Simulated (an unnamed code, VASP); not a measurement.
# Si2W in VASP and in the unnamed code

```
W Si
1.0
    -1.60698    1.60698    3.91564
     1.60698   -1.60698    3.91564
     1.60698    1.60698   -3.91564
W Si
1 2
Direct
  0.00000 0.00000 0.00000
  0.33491 0.33491 0.00000
  0.66509 0.66509 0.00000
```

Alike in both runs: functional r2SCAN; k mesh 18 × 18 × 18; occupations gaussian, width 0.05 eV; no spin polarisation.

The unnamed code relaxed the structure, and its values are those at the end. VASP's run is a single point on that final structure, the one shown.

```csv
,VASP,unnamed code
version,VASP 6.6.1,unnamed code
potentials or method,"VASP PAW PBE potentials, release 64 (W_sv, Si)","scalar-relativistic, plane waves, PAW"
plane-wave cutoff (eV),520,500
valence electrons in the cell,22,22
```

|  | VASP | unnamed code | unnamed code less VASP |
| --- | --- | --- | --- |
| pressure (GPa) | -1.0 | -1.2 | -0.25 |
| rms of the force components (eV/Å) | 0.004 | 0.000 | -0.0039 |

VASP's potentials were made for PBE, not for r2SCAN. The unnamed code's warnings: stress scf threshold loose.

Spin-orbit coupling is off throughout.

Cost of the runs:

- unnamed code: 27 s of wall time on 4 threads of an Intel Xeon Platinum 8259CL (Skylake/Cascade Lake), started by `dft run input.yaml --threads 4 --pin off --max-ram 12288MiB --backend cpu --events-out ev --progress --plain --runs-dir out`.

Each run was timed once on a host shared with other jobs, which can slow it. The unnamed code's time covers its whole relaxation, of 3 steps. The unnamed code was a development build.
